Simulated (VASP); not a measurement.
# AlCo (P1) in VASP: relaxation of cell and atoms with PBE

Aim: the relaxation of cell and atoms of AlCo with PBE.

All numbers are computed with VASP 6.6.1; they aren't measurements. Logs are shortened: lines on timing, memory, paths and dates and some standing lists are left out, and cuts for length are marked.

## Step 1: The cell of the first run

The typed cell holds 2 atoms: a = 2.630 Å, b = 3.015 Å, c = 2.914 Å, α = 92.89°, β = 92.03°, γ = 88.39°.

## Step 2: Relaxation of cell and atoms, PBE

INCAR

```
SYSTEM = AlCo
PREC     = Accurate       ! precision mode
ENCUT    = 600            ! plane-wave cutoff, eV
EDIFF    = 1E-7           ! SCF threshold, eV
ISMEAR   = 0              ! smearing method
SIGMA    = 0.15           ! smearing width, eV
LREAL    = .False.        ! projectors in reciprocal space
LASPH    = .True.         ! aspherical terms in the spheres
NELM     = 80             ! most SCF steps
ALGO     = Fast           ! electronic algorithm
ISIF     = 3              ! what is computed and relaxed
LWAVE    = .False.        ! write WAVECAR
LCHARG   = .False.        ! write CHGCAR
GGA      = PE             ! functional
IBRION   = 2              ! ionic algorithm
NSW      = 100            ! ionic steps
EDIFFG   = -0.01          ! ionic threshold
```

KPOINTS

```
Automatic mesh
0
Gamma
  12 12 12
  0 0 0
```

POSCAR

```
AlCo
1.0
    2.6287947045      0.0387172053     -0.0484243880
    0.0387172053      3.0139400589     -0.0744867673
   -0.0484243880     -0.0744867673      2.9129724468
Al Co
1 1
Direct
   -0.0002738765      0.0015243397     -0.0024234610
    0.5002738765      0.4984756603      0.5024234610
```

Potentials or basis: VASP PAW PBE potentials, release 64 (Al, Co).

Command:

```console
$ cat potpaw_PBE.64/Al/POTCAR potpaw_PBE.64/Co/POTCAR > POTCAR
$ mpirun -np 1 vasp_std > vasp.out
```

OUTCAR:

```text
SYSTEM = AlCo
   PREC = Accurate
   ENCUT = 600
   EDIFF = 1E-7
   ISMEAR = 0
   LREAL = .False.
   LASPH = .True.
   NELM = 80
   ISIF = 3
   GGA = PE
   IBRION = 2
   NSW = 100
   EDIFFG = -0.01

 ion  position               nearest neighbor table
   1  1.000  0.002  0.998-   2 2.42   2 2.43   2 2.43   2 2.44   2 2.45   2 2.48   2 2.55   2 2.58

   2  0.500  0.498  0.502-   1 2.42   1 2.43   1 2.43   1 2.44   1 2.45   1 2.48   1 2.55   1 2.58

  LATTYP: Found a triclinic cell.
 ALAT       =     2.9143269679
 B/A-ratio  =     1.4021265138
 C/A-ratio  =     0.9022754669
 COS(alpha) =     0.0045754401
 COS(beta)  =     0.0353947624
 COS(gamma) =     0.6759731491

  Lattice vectors:

 A1 = (  -0.0484243880,  -0.0744867673,   2.9129724468)
 A2 = (  -0.0097071827,   2.9394532916,   2.8384856795)
 A3 = (  -2.6287947045,  -0.0387172053,   0.0484243880)

Analysis of symmetry for initial positions (statically):
=====================================================================
 Subroutine PRICEL returns:
 Original cell was already a primitive cell.

 Routine SETGRP: Setting up the symmetry group for a
 triclinic supercell.

 Subroutine GETGRP returns: Found  1 space group operations
 (whereof  1 operations were pure point group operations)
 out of a pool of  2 trial point group operations.

The static configuration has the point symmetry C_1 .

Analysis of symmetry for dynamics (positions and initial velocities):
=====================================================================
 Subroutine PRICEL returns:
 Original cell was already a primitive cell.

 Routine SETGRP: Setting up the symmetry group for a
 triclinic supercell.

 Subroutine GETGRP returns: Found  1 space group operations
 (whereof  1 operations were pure point group operations)
 out of a pool of  2 trial point group operations.

The dynamic configuration has the point symmetry C_1 .

 Subroutine INISYM returns: Found  1 space group operations
 (whereof  1 operations are pure point group operations),
 and found     1 'primitive' translations

----------------------------------------------------------------------------------------

                                     Primitive cell

  volume of cell :      23.0538

  direct lattice vectors                    reciprocal lattice vectors
[... 118 lines left out ...]
 conjugate gradient relaxation of ions
 non-spin polarized calculation
 RMM-DIIS sequential band-by-band and
 Gauss-broadening in eV      SIGMA  =   0.15
  energy-cutoff  :      600.00
  volume of cell :       23.05
 maximum number of plane-waves:       784
 NGX is ok and might be reduce to    24
   NGX = 11   NGY = 13   NGZ = 11

--------------------------------------- Ionic step        1  -------------------------------------------

 number of electron      12.0000001 magnetization

 Free energy of the ion-electron system (eV)
  ---------------------------------------------------
  ext. energy  EPLUGINS =         0.00000000
  ---------------------------------------------------
  free energy    TOTEN  =       -11.80636764 eV

  energy without entropy =      -11.79327701  energy(sigma->0) =      -11.79982232

------------------------ aborting loop because EDIFF is reached ----------------------------------------

  FORCE on cell =-STRESS in cart. coord.  units (eV):
  Direction    XX          YY          ZZ          XY          YZ          ZX
  --------------------------------------------------------------------------------------
  -------------------------------------------------------------------------------------
  Total        3.0707760     -0.6631017     -0.7627981     -0.4232660      1.0122841      0.5516622
  in kB      213.4104538    -46.0837347    -53.0123646    -29.4158160     70.3509506     38.3389986
  external PRESSURE =      38.1047848 kB  Pullay stress =       0.0000000 kB
[... 89 lines left out ...]
  FREE ENERGIE OF THE ION-ELECTRON SYSTEM (eV)
  ---------------------------------------------------
  free  energy   TOTEN  =       -11.9691647528 eV

  energy  without entropy=      -11.9579407394  energy(sigma->0) =      -11.96355275

[... ionic steps 4 to 10 ...]

--------------------------------------- Ionic step       11  -------------------------------------------

 number of electron      11.9999996 magnetization

------------------------ aborting loop because EDIFF is reached ----------------------------------------
[... 67 lines left out ...]
--------------------------------------- Ionic step       13  -------------------------------------------

 number of electron      11.9999996 magnetization

 Free energy of the ion-electron system (eV)
  ---------------------------------------------------
  ext. energy  EPLUGINS =         0.00000000
  ---------------------------------------------------
  free energy    TOTEN  =       -11.99281771 eV

  energy without entropy =      -11.98308367  energy(sigma->0) =      -11.98795069

 E-fermi :  10.5552     XC(G=0): -12.2602

 val. band max:       10.5514345333   @ k =   0.0000   0.4167   0.4167
 cond. band min:      10.5695380849   @ k =   0.5000  -0.4167   0.1667
 fundamental gap:      0.0181035516
 Fermi energy:        10.5552292254

 k-point     1 :       0.0000    0.0000    0.0000
  band No.  band energies     occupation
      1      -0.5067      2.00000
      2       7.6066      2.00000
      3       7.6070      2.00000
      4       9.7184      2.00000
      5       9.7196      2.00000
      6       9.7198      2.00000
      7      16.5150      0.00000
      8      16.5210      0.00000
      9      16.5267      0.00000
     10      19.2904      0.00000
[... 287 lines left out ...]
 k-point    24 :       0.3333    0.1667    0.0000
  band No.  band energies     occupation
      1       2.0095      2.00000
      2       6.6236      2.00000
      3       8.0380      2.00000
      4       8.8210      2.00000
      5       9.0831      2.00000
      6       9.5850      2.00000
      7      11.3620      0.00000
      8      15.6666      0.00000
      9      19.6738      0.00000
     10      19.9096      0.00000

 [... further k-points ...]

------------------------ aborting loop because EDIFF is reached ----------------------------------------

  FORCE on cell =-STRESS in cart. coord.  units (eV):
  Direction    XX          YY          ZZ          XY          YZ          ZX
  --------------------------------------------------------------------------------------
  -------------------------------------------------------------------------------------
  Total        0.0098358      0.0133301      0.0159583     -0.0030175     -0.0079476      0.0037682
  in kB        0.6800611      0.9216560      1.1033764     -0.2086358     -0.5495065      0.2605400
  external PRESSURE =       0.9016979 kB  Pullay stress =       0.0000000 kB
[... 17 lines left out ...]
  FREE ENERGIE OF THE ION-ELECTRON SYSTEM (eV)
  ---------------------------------------------------
  free  energy   TOTEN  =       -11.9928177077 eV

  energy  without entropy=      -11.9830836676  energy(sigma->0) =      -11.98795069

 reached required accuracy - stopping structural energy minimisation
```

OSZICAR:

```text
N       E                     dE             d eps       ncg     rms          rms(c)
DAV:   1     0.389761961027E+02    0.38976E+02   -0.59545E+03 17424   0.142E+03
DAV:   2    -0.120004638847E+02   -0.50977E+02   -0.48411E+02 17442   0.201E+02
DAV:   3    -0.134100703031E+02   -0.14096E+01   -0.13932E+01 20414   0.430E+01
[... 132 lines left out ...]
RMM:   3    -0.119928377376E+02    0.10882E-02   -0.20533E-03 17360   0.821E-01    0.429E-02
RMM:   4    -0.119928194198E+02    0.18318E-04   -0.34470E-05 17360   0.723E-02    0.115E-02
RMM:   5    -0.119928178650E+02    0.15548E-05   -0.12982E-05 17372   0.525E-02    0.430E-03
RMM:   6    -0.119928177632E+02    0.10180E-06   -0.21485E-06 17413   0.227E-02    0.269E-03
RMM:   7    -0.119928177077E+02    0.55546E-07   -0.85525E-07 16967   0.124E-02
  13 F= -.11992818E+02 E0= -.11987951E+02  d E =-.115479E-04
```

Wall time 19 min (1 thread of Intel Xeon Platinum 8259CL at 2.50GHz (Skylake/Cascade Lake), shared host); peak memory 0.45 GiB.

Results:

| Item | Value |
| --- | --- |
| Free energy | -11.9928 eV |
| Relaxed volume | 11.59 Å³/atom |
| Relaxed cell | a = 2.851 Å, b = 2.851 Å, c = 2.851 Å, α = 89.98°, β = 90.01°, γ = 89.99° |
| Space group after relaxing (to 0.1 Å) | Pm-3m (No. 221) |
| Energy gained by relaxing | 93.2 meV/atom |
| Ionic steps | 13 |
| Pressure after relaxing | 0.1 GPa |
| Band gap on the k mesh | zero (bands 6 and 7 overlap by 2.62 eV) |

The path:
```tsv
step	energy change (eV)	largest force (eV/Å)	pressure (GPa)	volume (Å³)
1	0.0000	0.1016	3.81	23.05
2	-0.1619	0.0481	-4.82	23.90
3	-0.1628	0.0445	-5.20	23.95
4	-0.1775	0.0122	3.64	22.75
5	-0.1817	0.0231	0.60	23.12
6	-0.1855	0.0033	0.41	23.14
7	-0.1862	0.0117	0.22	23.16
8	-0.1862	0.0100	0.23	23.15
9	-0.1864	0.0034	-0.21	23.22
10	-0.1864	0.0047	-0.21	23.21
11	-0.1864	0.0048	-0.16	23.21
12	-0.1864	0.0045	-0.16	23.21
13	-0.1865	0.0005	0.09	23.17
```

Final structure:
```
Al Co
1.0
     2.85142    0.00043    0.00028
    -0.00001    2.85094    0.00195
    -0.00078   -0.00092    2.85053
Al Co
1 1
Direct
  0.00000 0.99999 0.00001
  0.50000 0.50001 0.49999
```

Caveat: the run has no spin polarisation.
